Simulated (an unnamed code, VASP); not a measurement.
## One calculation of HfB, two programs

```
B Hf
1.0
     0.00000    6.93000    6.93000
     6.93000    0.00000    6.93000
     6.93000    6.93000    0.00000
B Hf
27 27
Cartesian
  2.3100 2.3100 2.3100
  0.0000 0.0000 0.0000
  4.6200 4.6200 0.0000
  2.3100 0.0000 2.3100
  4.6200 2.3100 2.3100
  6.9300 4.6200 2.3100
  4.6200 0.0000 4.6200
  6.9300 2.3100 4.6200
  9.2400 4.6200 4.6200
  0.0000 2.3100 2.3100
  2.3100 4.6200 2.3100
  4.6200 6.9300 2.3100
  2.3100 2.3100 4.6200
  4.6200 4.6200 4.6200
  6.9300 6.9300 4.6200
  4.6200 2.3100 6.9300
  6.9300 4.6200 6.9300
  9.2400 6.9300 6.9300
  0.0000 4.6200 4.6200
  2.3100 6.9300 4.6200
  4.6200 9.2400 4.6200
  2.3100 4.6200 6.9300
  4.6200 6.9300 6.9300
  6.9300 9.2400 6.9300
  4.6200 4.6200 9.2400
  6.9300 6.9300 9.2400
  9.2400 9.2400 9.2400
  4.6200 4.6200 2.3100
  6.9300 6.9300 2.3100
  4.6200 2.3100 4.6200
  6.9300 4.6200 4.6200
  9.2400 6.9300 4.6200
  6.9300 2.3100 6.9300
  9.2400 4.6200 6.9300
  11.5500 6.9300 6.9300
  2.3100 4.6200 4.6200
  4.6200 6.9300 4.6200
  6.9300 9.2400 4.6200
  4.6200 4.6200 6.9300
  6.9300 6.9300 6.9300
  9.2400 9.2400 6.9300
  6.9300 4.6200 9.2400
  9.2400 6.9300 9.2400
  11.5500 9.2400 9.2400
  2.3100 6.9300 6.9300
  4.6200 9.2400 6.9300
  6.9300 11.5500 6.9300
  4.6200 6.9300 9.2400
  6.9300 9.2400 9.2400
  9.2400 11.5500 9.2400
  6.9300 6.9300 11.5500
  9.2400 9.2400 11.5500
  11.5500 11.5500 11.5500
  2.3100 2.3100 0.0000
```

Alike in both runs: task single point; functional PBE; k mesh 3 × 3 × 3; occupations fermi-dirac, width 0.02 eV; no spin polarisation.

|  | VASP | unnamed code |
| --- | --- | --- |
| version | VASP 6.6.1 | unnamed code |
| potentials or method | VASP PAW PBE potentials, release 64 (B, Hf_pv), cutoff 420 eV | scalar-relativistic, plane waves, PAW |
| valence electrons in the cell | 351 | 783 |

|  | VASP | unnamed code | unnamed code less VASP |
| --- | --- | --- | --- |
| rms of the force components (eV/Å) | 1.164 | 1.185 | +0.0213 |

VASP's potentials hold 351 valence electrons a cell and the unnamed code's 783, so a difference there can come from the potentials and not from the codes. The unnamed code's warnings: stress scf threshold loose.

Spin-orbit coupling is off throughout.

Run times:

|  | VASP | unnamed code |
| --- | --- | --- |
| wall time | not given | 110 s |
| run on | 1 core | 8 threads |
| processor | Intel Xeon 8259CL | AMD EPYC 7R43 (Zen 3) |
| launch command | `mpirun -np 1 vasp_std > vasp.out` | `dft run input.yaml --threads 8 --pin off --max-ram 26624MiB --backend cpu --events-out ev --progress --plain --runs-dir out` |

Each time is that of a single run on a shared host, so it is rough. A run may also have computed things that aren't shown. The unnamed code was a development build. These times show the scale of the cost.
